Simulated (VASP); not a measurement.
Here is a VASP 6.6.1 calculation.

INCAR

```
PREC = Accurate ; ENCUT = 520
EDIFF = 1E-6 ; ISMEAR = 0
SIGMA = 0.15 ; LREAL = False
LASPH = True ; NELM = 100
ALGO = Normal ; ISIF = 2
LWAVE = False ; LCHARG = True
GGA = CA ; LELF = True
LVHAR = True ; NBANDS = 12
```

KPOINTS

```
Automatic mesh
0
Gamma
  15 15 8
```

File POSCAR:

```
N
1.0
    3.4838415837      0.0000000000      0.0000000000
   -1.7419207918      3.0170953142      0.0000000000
    0.0000000000      0.0000000000      5.8900000000
N
2
Direct
    0.3333333333      0.6666666667      0.2500000000
    0.6666666667      0.3333333333      0.7500000000
```

Potentials or basis: VASP PAW LDA potentials, release 64 (N).

The run is started by

```sh
$ cat potpaw_LDA.64/N/POTCAR > POTCAR
$ mpirun -np 1 vasp_std > vasp.out
```

Question: Estimate the pressure.

Answer: -10.1 GPa.

Question: Estimate the band gap on the k mesh.

Answer: Zero (bands 5 and 6 overlap by 0.91 eV).

Stress tensor (GPa, compression positive):
```
-10.54   0.00   0.00
  0.00 -10.54   0.00
  0.00   0.00  -9.25
```

Caveat: the cell differs from its parent crystal (strain -0.040 along x and y, +0.000 along z); the cell stands under tension; the nearest neighbours stand farther apart than a usual bond.

Cost: the LDA single point behind this (2 atoms in its input) took 35 s (wall time) on one MPI rank of Intel Xeon Platinum 8488C (Sapphire Rapids). The host was shared with other jobs.
